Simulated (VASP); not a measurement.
# CoPtO2 (R-3m) in VASP: a series of runs, part 2 of 2

VASP 6.6.1.

## (3) Single point, PBE (10.95 Å³/atom)

This run uses another cell than the first one, of 10.95 Å³/atom.

The input, INCAR:

```
ALGO = Normal
EDIFF = 1E-6
ENCUT = 600
GGA = PE
GGA_COMPAT = False
ISIF = 2
ISMEAR = 0
LASPH = True
LCHARG = False
LREAL = False
LWAVE = False
NBANDS = 24
NELM = 120
PREC = Accurate
SIGMA = 0.05
```

The input, KPOINTS:

```
k-points
0
Gamma
  14 14 14
```

The input, POSCAR:

```
CoPtO2
1.0
    1.4503030280      0.8373328436      6.0106723238
   -1.4503030280      0.8373328436      6.0106723238
    0.0000000000     -1.6746656873      6.0106723238
Co Pt O
1 1 2
Direct
    0.5000000000      0.5000000000      0.5000000000
    0.0000000000      0.0000000000      0.0000000000
    0.8873157422      0.8873157422      0.8873157422
    0.1126842578      0.1126842578      0.1126842578
```

Potentials or basis: VASP PAW PBE potentials, release 64 (Co, Pt, O).

Launch:

```console
cat potpaw_PBE.64/Co/POTCAR potpaw_PBE.64/Pt/POTCAR potpaw_PBE.64/O/POTCAR > POTCAR
mpirun -np 1 vasp_std > vasp.out
```

OUTCAR:

```text
EDIFF = 1E-6
   ENCUT = 600
   GGA = PE
   ISIF = 2
   ISMEAR = 0
   LASPH = True
   LREAL = False
   NELM = 120
   PREC = Accurate

 ion  position               nearest neighbor table
   1  0.500  0.500  0.500-   4 1.94   4 1.94   3 1.94   3 1.94   4 1.94   3 1.94
   2  0.000  0.000  0.000-   3 2.03   4 2.03
   3  0.887  0.887  0.887-   1 1.94   1 1.94   1 1.94   2 2.03
   4  0.113  0.113  0.113-   1 1.94   1 1.94   1 1.94   2 2.03

  LATTYP: Found a trigonal (rhomboedric) cell.
 ALAT       =     6.2396063135
[... 840 lines left out ...]
     24      21.7513      0.00000

 [... further k-points ...]
[... 5 lines left out ...]
  --------------------------------------------------------------------------------------
  -------------------------------------------------------------------------------------
  Total       -2.2646974     -2.2646974     -2.2059113      0.0000000      0.0000000      0.0000000
  in kB      -82.8494393    -82.8494393    -80.6988694      0.0000000      0.0000000      0.0000000
  external PRESSURE =     -82.1325827 kB  Pullay stress =       0.0000000 kB

 VOLUME and BASIS-vectors are now :
 -----------------------------------------------------------------------------
  energy-cutoff  :      600.00
  volume of cell :       43.80
      direct lattice vectors                 reciprocal lattice vectors
     1.450303028  0.837332844  6.010672324     0.344755538  0.199044702  0.055456913
    -1.450303028  0.837332844  6.010672324    -0.344755538  0.199044702  0.055456913
     0.000000000 -1.674665687  6.010672324     0.000000000 -0.398089405  0.055456913

 POSITION                                       TOTAL-FORCE (eV/Angst)
 -----------------------------------------------------------------------------------
      0.00000     -0.00000      9.01601         0.000000      0.000000      0.000000
      0.00000      0.00000      0.00000         0.000000      0.000000      0.000000
      0.00000     -0.00000     16.00009         0.000000     -0.000000      0.021222
      0.00000     -0.00000      2.03192         0.000000      0.000000     -0.021222
 -----------------------------------------------------------------------------------
    total drift:                               -0.000000     -0.000000     -0.000000

  FREE ENERGIE OF THE ION-ELECTRON SYSTEM (eV)
  ---------------------------------------------------
  free  energy   TOTEN  =       -26.4165403413 eV

  energy  without entropy=      -26.4152422021  energy(sigma->0) =      -26.41589127
```

OSZICAR:

```text
N       E                     dE             d eps       ncg     rms          rms(c)
DAV:   1     0.256572118365E+03    0.25657E+03   -0.16411E+04 13912   0.157E+03
DAV:   2    -0.113234152064E+02   -0.26790E+03   -0.24005E+03 15008   0.361E+02
DAV:   3    -0.311941942107E+02   -0.19871E+02   -0.19229E+02 17000   0.108E+02
DAV:   4    -0.315053136962E+02   -0.31112E+00   -0.31088E+00 15848   0.138E+01
DAV:   5    -0.315121670164E+02   -0.68533E-02   -0.68530E-02 17872   0.206E+00    0.247E+01
DAV:   6    -0.349399313024E+02   -0.34278E+01   -0.31981E+01 16104   0.963E+01    0.389E+01
DAV:   7    -0.272579647638E+02    0.76820E+01   -0.22504E+01 17952   0.116E+02    0.144E+01
DAV:   8    -0.263884919252E+02    0.86947E+00   -0.43440E+00 18472   0.202E+01    0.533E+00
DAV:   9    -0.264187502040E+02   -0.30258E-01   -0.40046E-01 14984   0.473E+00    0.177E+00
DAV:  10    -0.264167981838E+02    0.19520E-02   -0.14732E-02 21240   0.148E+00    0.530E-01
DAV:  11    -0.264168427202E+02   -0.44536E-04   -0.59950E-03 15480   0.634E-01    0.311E-01
DAV:  12    -0.264165957867E+02    0.24693E-03   -0.39264E-04 20176   0.286E-01    0.135E-01
DAV:  13    -0.264165418372E+02    0.53949E-04   -0.13500E-04 20632   0.141E-01    0.298E-02
DAV:  14    -0.264165411479E+02    0.68931E-06   -0.17860E-05 16632   0.558E-02    0.153E-02
DAV:  15    -0.264165403413E+02    0.80664E-06   -0.89621E-07 12912   0.168E-02
   1 F= -.26416540E+02 E0= -.26415891E+02  d E =-.129814E-02
```

Run time: 30 min. Hardware: 1 thread of Intel Xeon 8259CL, shared host; peak memory 0.65 GiB.

What came out:

```yaml
Free_energy: -26.4165 eV
Pressure: -8.2 GPa
Largest_force: 0.021 eV/Å
Band_gap_on_the_k_mesh: zero (an odd number of electrons rules out a gap without spin polarisation)
```

Forces in eV/Å, atoms in the order of the input:
```
Co   0.000  0.000  0.000
Pt   0.000  0.000  0.000
O    0.000  0.000  0.021
O    0.000  0.000 -0.021
```

Stress tensor (GPa, compression positive):
```
-8.28  0.00  0.00
 0.00 -8.28  0.00
 0.00  0.00 -8.07
```

Levels at points of the mesh, in eV from the Fermi level:
| k point | band 12 | band 13 | band 14 | band 15 | band 16 | band 17 | band 18 | band 19 | band 20 | band 21 |
| --- | --- | --- | --- | --- | --- | --- | --- | --- | --- | --- |
| (0.00, 0.00, 0.00) | -1.86 | -1.86 | -1.59 | -1.59 | -1.40 | 1.68 | 1.68 | 2.43 | 5.43 | 8.48 |
| (0.50, 0.00, 0.00) | -1.45 | -1.23 | -1.02 | -0.19 | 0.82 | 1.05 | 1.18 | 2.45 | 6.48 | 9.69 |
| (0.50, 0.50, 0.00) | -1.70 | -1.23 | -1.06 | -0.19 | -0.02 | 1.56 | 1.87 | 2.47 | 7.08 | 8.87 |
| (0.50, 0.50, 0.50) | -1.75 | -1.75 | -0.84 | -0.81 | -0.81 | 1.29 | 1.29 | 3.70 | 4.33 | 8.49 |

Caveat: the cell stands under tension; spin-orbit coupling is left out, which moves the levels of the heavy elements; an odd number of electrons without spin polarisation forces a metal; a magnetic or distorted state may lie lower; the run has no spin polarisation; semilocal functionals often make such compounds metallic where correlation or magnetic order opens a gap, which also shifts bond lengths.
